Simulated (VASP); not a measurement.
Mg16O15 (a cell with a defect) (vacancy hop of O), 31 atoms in the cell. The cell holds a defect, 31 atoms: a = 7.369 Å, b = 7.369 Å, c = 7.369 Å, α = 109.47°, β = 109.47°, γ = 109.47°. 

- Program: VASP 6.6.1
- Task: single point
- Functional: PBE
- Potentials or basis: VASP PAW PBE potentials, release 64 (Mg, O)
- Cutoff: 520 eV
- k mesh: 1 × 1 × 1
- Occupations: fermi-dirac, width 0.01 eV
- Spin: no spin polarisation
- Dipole correction: no
- Charge: 2
- Further INCAR settings: LREAL = Auto; ALGO = Normal; EDIFF = 1e-06; NBANDS = 82; NELECT = 120.0

Potentials or basis: VASP PAW PBE potentials, release 64 (Mg, O).

Run with:

```console
$ cat potpaw_PBE.64/Mg/POTCAR potpaw_PBE.64/O/POTCAR > POTCAR
$ mpirun -np 1 vasp_gam > vasp.out
```

Hardware: 1 thread of Intel(R) Xeon(R) Platinum 8488C (Sapphire Rapids), with other jobs on the host.

Question: How long does it take, and how much memory?

Answer: It took 100 s on 1 thread of Intel(R) Xeon(R) Platinum 8488C (Sapphire Rapids), on a shared host, peak memory 0.38 GiB. Counts: scf iterations 15, k points 1.
